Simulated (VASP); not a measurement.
Write the native input for VASP 6.6.1 that does the following.

| Property | Result |
| --- | --- |
| Task | single point |
| Functional | PBEsol |
| Potentials or basis | VASP PAW PBE potentials, release 64 (Fe, Co) |
| Cutoff | 520 eV |
| k mesh | 12 × 12 × 12 |
| Occupations | gaussian, width 0.1 eV |
| Spin | no spin polarisation |
| Dipole correction | no |
| Further INCAR settings | ALGO = Fast; EDIFF = 1e-07; NBANDS = 26 |

The structure of FeCo3 lies in POSCAR:

```
FeCo3
1.0
    3.4052494704      0.0000000000      0.0000000000
    0.0000000000      3.4052494704      0.0000000000
    0.0000000000      0.0000000000      3.4052494704
Fe Co
1 3
Direct
    0.0000000000      0.0000000000      0.0000000000
    0.5000000000      0.5000000000      0.0000000000
    0.5000000000      0.0000000000      0.5000000000
    0.0000000000      0.5000000000      0.5000000000
```

The input as run:

INCAR

```
SYSTEM = FeCo3
ALGO = Fast
EDIFF = 1E-7
ENCUT = 520
GGA = PS
ISIF = 2
ISMEAR = 0
LASPH = .TRUE.
LCHARG = .FALSE.
LREAL = .FALSE.
LWAVE = .FALSE.
NBANDS = 26
NELM = 100
PREC = Accurate
SIGMA = 0.1
```

KPOINTS

```
k-points
0
G
  12 12 12
  0 0 0
```

Potentials or basis: VASP PAW PBE potentials, release 64 (Fe, Co).

The run is started by

```console
$ cat potpaw_PBE.64/Fe/POTCAR potpaw_PBE.64/Co/POTCAR > POTCAR
$ mpirun -np 1 vasp_std > vasp.out
```

It gave:

The pressure is -0.9 GPa. The band gap on the k mesh is zero (an odd number of electrons rules out a gap without spin polarisation).

Caveat: the PAW data sets were made with another functional, which shifts forces and pressure a little; the run has no spin polarisation.

Run time: 52 s on 1 thread of Intel(R) Xeon(R) 6975P-C (Granite Rapids), on a shared host, peak memory 0.21 GiB.
